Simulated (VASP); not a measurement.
# PbS (Pm-3m) in VASP: notebook

The runs below take PbS through relaxation of cell and atoms, with PBE+D4, PBEsol+D3(BJ), PBEsol+D4, RPBE+D3(BJ), RPBE+D4.

Everything below comes from runs of VASP 6.6.1. Logs are shortened: lines on timing, memory, paths and dates and some standing lists are left out, and cuts for length are marked.

## 1. The cell of the first run

The structure is cubic, space group Pm-3m (No. 221). The conventional cell has a = 3.654 Å, b = 3.654 Å, c = 3.654 Å, α = 90.00°, β = 90.00°, γ = 90.00°. Pb (site symmetry m-3m) has 8 S at 3.16 Å and 6 Pb at 3.65 Å within 4.2 Å. Within 4.2 Å of S (site symmetry m-3m) lie 8 Pb at 3.16 Å and 6 S at 3.65 Å.

## 2. Relaxation of cell and atoms, PBE+D4

File INCAR:

```
SYSTEM = PbS
PREC     = Accurate       ! precision mode
ENCUT    = 600            ! plane-wave cutoff, eV
EDIFF    = 1E-7           ! SCF threshold, eV
ISMEAR   = -1             ! smearing method
SIGMA    = 0.05           ! smearing width, eV
LREAL    = .False.        ! projectors in reciprocal space
LASPH    = .True.         ! aspherical terms in the spheres
NELM     = 80             ! most SCF steps
ALGO     = Normal         ! electronic algorithm
ISIF     = 3              ! what is computed and relaxed
LWAVE    = .False.        ! write WAVECAR
LCHARG   = .False.        ! write CHGCAR
GGA      = PE             ! functional
IVDW     = 13             ! dispersion correction
IBRION   = 2              ! ionic algorithm
NSW      = 60             ! ionic steps
EDIFFG   = -0.01          ! ionic threshold
```

File KPOINTS:

```
regular mesh
0
Gamma
  7 7 7
  0 0 0
```

File POSCAR:

```
PbS
1.0
    3.6536590000      0.0000000000      0.0000000000
    0.0000000000      3.6536590000      0.0000000000
    0.0000000000      0.0000000000      3.6536590000
Pb S
1 1
Direct
    0.0000000000      0.0000000000      0.0000000000
    0.5000000000      0.5000000000      0.5000000000
```

Potentials or basis: VASP PAW PBE potentials, release 64 (Pb_d, S).

Command:

```bash
$ cat potpaw_PBE.64/Pb_d/POTCAR potpaw_PBE.64/S/POTCAR > POTCAR
$ mpirun -np 1 vasp_std > vasp.out
```

OUTCAR:

```text
SYSTEM = PbS
   PREC = Accurate
   ENCUT = 600
   EDIFF = 1E-7
   ISMEAR = -1
   LREAL = .False.
   LASPH = .True.
   NELM = 80
   ISIF = 3
   GGA = PE
   IVDW = 13
   IBRION = 2
   NSW = 60
   EDIFFG = -0.01

 ion  position               nearest neighbor table
   1  0.000  0.000  0.000-   2 3.16   2 3.16   2 3.16   2 3.16   2 3.16   2 3.16   2 3.16   2 3.16

   2  0.500  0.500  0.500-   1 3.16   1 3.16   1 3.16   1 3.16   1 3.16   1 3.16   1 3.16   1 3.16

  LATTYP: Found a simple cubic cell.
 ALAT       =     3.6536590000

  Lattice vectors:

 A1 = (   3.6536590000,   0.0000000000,   0.0000000000)
 A2 = (   0.0000000000,   3.6536590000,   0.0000000000)
 A3 = (   0.0000000000,   0.0000000000,   3.6536590000)

Analysis of symmetry for initial positions (statically):
=====================================================================
 Subroutine PRICEL returns:
 Original cell was already a primitive cell.

 Routine SETGRP: Setting up the symmetry group for a
 simple cubic supercell.

 Subroutine GETGRP returns: Found 48 space group operations
 (whereof 48 operations were pure point group operations)
 out of a pool of 48 trial point group operations.

The static configuration has the point symmetry O_h .

Analysis of symmetry for dynamics (positions and initial velocities):
=====================================================================
 Subroutine PRICEL returns:
 Original cell was already a primitive cell.

 Routine SETGRP: Setting up the symmetry group for a
 simple cubic supercell.

 Subroutine GETGRP returns: Found 48 space group operations
 (whereof 48 operations were pure point group operations)
 out of a pool of 48 trial point group operations.

The dynamic configuration has the point symmetry O_h .

 Subroutine INISYM returns: Found 48 space group operations
 (whereof 48 operations are pure point group operations),
 and found     1 'primitive' translations

----------------------------------------------------------------------------------------

                                     Primitive cell

  volume of cell :      48.7735

  direct lattice vectors                    reciprocal lattice vectors
     3.653659000  0.000000000  0.000000000     0.273698230  0.000000000  0.000000000
     0.000000000  3.653659000  0.000000000     0.000000000  0.273698230  0.000000000
     0.000000000  0.000000000  3.653659000     0.000000000  0.000000000  0.273698230

  length of vectors
     3.653659000  3.653659000  3.653659000     0.273698230  0.273698230  0.273698230

  position of ions in fractional coordinates (direct lattice)
     0.000000000  0.000000000  0.000000000
     0.500000000  0.500000000  0.500000000

  ion indices of the primitive-cell ions
   primitive index   ion index
                 1           1
                 2           2

----------------------------------------------------------------------------------------

 KPOINTS: regular mesh

Automatic generation of k-mesh.
 Grid dimensions read from file:
 generate k-points for:    7    7    7

 Generating k-lattice:

  Cartesian coordinates                     Fractional coordinates (reciprocal lattice)
     0.039099747  0.000000000  0.000000000     0.142857143  0.000000000  0.000000000
     0.000000000  0.039099747  0.000000000     0.000000000  0.142857143  0.000000000
     0.000000000  0.000000000  0.039099747     0.000000000  0.000000000  0.142857143

  Length of vectors
     0.039099747  0.039099747  0.039099747

  Shift w.r.t. Gamma in fractional coordinates (k-lattice)
     0.000000000  0.000000000  0.000000000

 Subroutine IBZKPT returns following result:
 ===========================================

 Found     20 irreducible k-points:

 Following reciprocal coordinates:
            Coordinates               Weight
  0.000000  0.000000  0.000000      1.000000
  0.142857  0.000000  0.000000      6.000000
  0.285714  0.000000  0.000000      6.000000
  0.428571  0.000000  0.000000      6.000000
  0.142857  0.142857  0.000000     12.000000
  0.285714  0.142857  0.000000     24.000000
[... 12 lines left out ...]
  0.428571  0.428571  0.285714     24.000000
  0.428571  0.428571  0.428571      8.000000
   k-points           NKPTS =     20   k-points in BZ     NKDIM =     20   number of bands    NBANDS=     14
   number of dos      NEDOS =    301   number of ions     NIONS =      2
   total plane-waves  NPLWV =  27000
   dimension x,y,z NGX =    30 NGY =   30 NGZ =   30
   dimension x,y,z NGXF=    60 NGYF=   60 NGZF=   60
   ions per type =               1   1
   NGX,Y,Z   is equivalent  to a cutoff of  13.65, 13.65, 13.65 a.u.
   NGXF,Y,Z  is equivalent  to a cutoff of  27.30, 27.30, 27.30 a.u.
 SYSTEM =  PbS
   PREC   = accura    normal or accurate (medium, high low for compatibility)
   ISTART =      0    job   : 0-new  1-cont  2-samecut
   ICHARG =      2    charge: 1-file 2-atom 10-const
   ISPIN  =      1    spin polarized calculation?
   LNONCOLLINEAR =      F non collinear calculations
   LSORBIT =      F    spin-orbit coupling
   LASPH  =      T    aspherical Exc in radial PAW
   ENCUT  =  600.0 eV  44.10 Ry    6.64 a.u.   7.30  7.30  7.30*2*pi/ulx,y,z
   NELM   =     80;   NELMIN=  2; NELMDL= -5     # of ELM steps
   EDIFF  = 0.1E-06   stopping-criterion for ELM
   LREAL  =      F    real-space projection
   EDIFFG = -.1E-01   stopping-criterion for IOM
   NSW    =     60    number of steps for IOM
   IBRION =      2    ionic relax: 0-MD 1-quasi-New 2-CG
   NFREE  =      1    steps in history (QN), initial steepest desc. (CG)
   ISIF   =      3    stress and relaxation
   ISYM   =      2    0-nonsym 1-usesym 2-fastsym
   POTIM  = 0.5000    time-step for ionic-motion
   TEBEG  =    0.0;   TEEND  =   0.0 temperature during run
   PSTRESS=    0.0 pullay stress
   NELECT =      20.0000    total number of electrons
   NUPDOWN=      -1.0000    fix difference up-down
   EMIN   =  10.00;   EMAX   =-10.00  energy-range for DOS
   EFERMI =   0.00;   METHOD = LEGACY
   ISMEAR =    -1;   SIGMA  =   0.05  broadening in eV -4-tet -1-fermi 0-gaus
   EFERMI_NEDOS =   21; number of points for ismear=-14 and -15
   IALGO  =     38    algorithm
   IMIX   =      4    mixing-type and parameters
     AMIX     =   0.40;   BMIX     =  1.00
     AMIX_MAG =   1.60;   BMIX_MAG =  1.00
  volume/ion in A,a.u.               =      24.39       164.57
  Fermi-wavevector in a.u.,A,eV,Ry     =   1.216252  2.298383 20.126668  1.479268
  Thomas-Fermi vector in A             =   2.351612
   LORBIT       =      0    0 simple, 1 ext, 2 COOP (PROOUT), +10 PAW based schemes
   GGA     = PE    functional components
   LHFCALC =     F    Hartree Fock is set to
   AEXX    =    0.0000 exact exchange contribution
   IVDW    =    13    specifies the selected vdW correction
   LEPSILON=     F    determine dielectric tensor
   LRPA    =     F    only Hartree local field effects (RPA)
 conjugate gradient relaxation of ions
 non-spin polarized calculation
  energy-cutoff  :      600.00
  volume of cell :       48.77
 maximum number of plane-waves:      1647
 NGX is ok and might be reduce to    30
   NGX = 15   NGY = 15   NGZ = 15

--------------------------------------- Ionic step        1  -------------------------------------------

 number of electron      19.9999998 magnetization

 Free energy of the ion-electron system (eV)
  ---------------------------------------------------
  ext. energy  EPLUGINS =         0.00000000
  ---------------------------------------------------
  free energy    TOTEN  =        -8.25606703 eV

  energy without entropy =       -8.24860191  energy(sigma->0) =       -8.25233447

------------------------ aborting loop because EDIFF is reached ----------------------------------------

  DFT-D4 for vdW energy calculation

  Edisp (eV):   -0.81243

  FORCE on cell =-STRESS in cart. coord.  units (eV):
  Direction    XX          YY          ZZ          XY          YZ          ZX
  --------------------------------------------------------------------------------------
  -------------------------------------------------------------------------------------
  Total      -0.67477    -0.67477    -0.67477     0.00000    -0.00000     0.00000
  in kB     -22.16589   -22.16589   -22.16589     0.00000    -0.00000     0.00000
  external pressure =      -22.17 kB  Pullay stress =        0.00 kB

 VOLUME and BASIS-vectors are now :
 -----------------------------------------------------------------------------
  energy-cutoff  :      600.00
  volume of cell :       48.77
      direct lattice vectors                 reciprocal lattice vectors
     3.653659000  0.000000000  0.000000000     0.273698230  0.000000000  0.000000000
     0.000000000  3.653659000  0.000000000     0.000000000  0.273698230  0.000000000
     0.000000000  0.000000000  3.653659000     0.000000000  0.000000000  0.273698230
[... 41 lines left out ...]
 POSITION                                       TOTAL-FORCE (eV/Angst)
 -----------------------------------------------------------------------------------
      0.00000      0.00000      0.00000         0.000000     -0.000000      0.000000
      1.79710      1.79710      1.79710        -0.000000      0.000000      0.000000
 -----------------------------------------------------------------------------------
    total drift:                                0.000000     -0.000000     -0.000000

  FREE ENERGIE OF THE ION-ELECTRON SYSTEM (eV)
  ---------------------------------------------------
  free  energy   TOTEN  =        -9.0830236878 eV

  energy  without entropy=       -9.0733933755  energy(sigma->0) =       -9.07820853

--------------------------------------- Ionic step        3  -------------------------------------------

 number of electron      20.0000006 magnetization

 Free energy of the ion-electron system (eV)
  ---------------------------------------------------
  ext. energy  EPLUGINS =         0.00000000
  ---------------------------------------------------
  free energy    TOTEN  =        -8.24133724 eV

  energy without entropy =       -8.23172677  energy(sigma->0) =       -8.23653201

 E-fermi :   6.5383     XC(G=0): -10.3842

 val. band max:        6.5075756451   @ k =   0.4286   0.4286   0.4286
 cond. band min:       7.4262303023   @ k =   0.4286   0.4286   0.4286
 fundamental gap:      0.9186546573
 Fermi energy:         6.5382718247

 k-point     1 :       0.0000    0.0000    0.0000
  band No.  band energies     occupation
      1     -10.2834      2.00000
      2     -10.2834      2.00000
      3     -10.0438      2.00000
      4     -10.0438      2.00000
      5     -10.0438      2.00000
      6      -6.8363      2.00000
      7       0.0105      2.00000
      8       4.8977      2.00000
      9       4.8977      2.00000
     10       4.8977      2.00000
     11      12.0487      0.00000
     12      12.0487      0.00000
     13      13.4658      0.00000
     14      13.4658      0.00000

 k-point     2 :       0.1429    0.0000    0.0000
  band No.  band energies     occupation
      1     -10.2811      2.00000
      2     -10.2497      2.00000
      3     -10.0567      2.00000
      4     -10.0567      2.00000
      5     -10.0425      2.00000
      6      -6.6537      2.00000
      7      -0.4016      2.00000
      8       4.9054      2.00000
      9       5.0734      2.00000
     10       5.0734      2.00000
[... 334 lines left out ...]
 POSITION                                       TOTAL-FORCE (eV/Angst)
 -----------------------------------------------------------------------------------
      0.00000      0.00000      0.00000         0.000000     -0.000000      0.000000
      1.80056      1.80056      1.80056        -0.000000      0.000000      0.000000
 -----------------------------------------------------------------------------------
    total drift:                                0.000000     -0.000000     -0.000000

  FREE ENERGIE OF THE ION-ELECTRON SYSTEM (eV)
  ---------------------------------------------------
  free  energy   TOTEN  =        -9.0832843436 eV

  energy  without entropy=       -9.0736738724  energy(sigma->0) =       -9.07847911

 reached required accuracy - stopping structural energy minimisation
```

Wall time 19 s (1 thread of Intel Xeon 6975P-C (Granite Rapids), shared host); peak memory 0.18 GiB.

Results:

```
Free energy                            : -9.0833 eV
Relaxed volume                         : 23.35 Å³/atom
Relaxed cell                           : a = 3.601 Å, b = 3.601 Å, c = 3.601 Å, α = 90.00°, β = 90.00°, γ = 90.00°
Space group after relaxing (to 0.05 Å) : Pm-3m (No. 221)
Energy gained by relaxing              : 7.4 meV/atom
Ionic steps                            : 3
Pressure after relaxing                : 0.0 GPa
Dispersion energy per atom             : -0.421 eV
```

The path:
```
step  energy change (eV)  largest force (eV/Å)  pressure (GPa)  volume (Å³)
   1              0.0000                0.0000           -2.22        48.77
   2             -0.0145                0.0000            0.32        46.43
   3             -0.0148                0.0000            0.00        46.70
```

Final structure:
```
Pb S
1.0
     3.60111    0.00000    0.00000
     0.00000    3.60111    0.00000
     0.00000    0.00000    3.60111
Pb S
1 1
Direct
  0.00000 0.00000 0.00000
  0.50000 0.50000 0.50000
```

Caveat: spin-orbit coupling is left out, which moves the levels of the heavy elements; pairwise dispersion overbinds metals, which lowers pressure and volume.

(Part 1 of 3 ends here.)
